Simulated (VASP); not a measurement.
A run of VASP 6.6.1:

INCAR

```
PREC = Accurate
ENCUT = 400
EDIFF = 1E-6
ISMEAR = 0
SIGMA = 0.05
LREAL = F
LASPH = T
NELM = 120
ALGO = Normal
ISIF = 2
LWAVE = F
LCHARG = F
LDIPOL = T
IDIPOL = 3
DIPOL = 0.5 0.5 0.389
GGA = PE
IVDW = 12
NBANDS = 31
GGA_COMPAT = F
NELMDL = -8
```

Contents of KPOINTS:

```
regular mesh
0
Gamma
  9 9 1
```

POSCAR

```
HfS2
1.0
    3.5128936377      0.0000000000      0.0000000000
   -1.7564468188      3.0422551310      0.0000000000
    0.0000000000      0.0000000000     23.7800058593
Hf S
2 4
Direct
    0.0000000000      0.0000000000      0.2552565168
    0.0000000000      0.0000000000      0.5222876928
    0.3333333333      0.6666666667      0.3212784292
    0.3333333333      0.6666666667      0.1892346043
    0.3333333333      0.6666666667      0.5883096052
    0.3333333333      0.6666666667      0.4562657803
```

Potentials or basis: VASP PAW PBE potentials, release 64 (Hf_pv, S).

Launch:

```bash
$ cat potpaw_PBE.64/Hf_pv/POTCAR potpaw_PBE.64/S/POTCAR > POTCAR
$ mpirun -np 1 vasp_std > vasp.out
```

Hardware: 1 thread of Intel Xeon 8481C (shared host).

Task: Estimate the wall time of this run.

Result: Wall time 110 s on 1 thread of Intel Xeon 8481C, on a shared host, peak memory 0.3 GiB. Counts: scf iterations 25, k points 12.
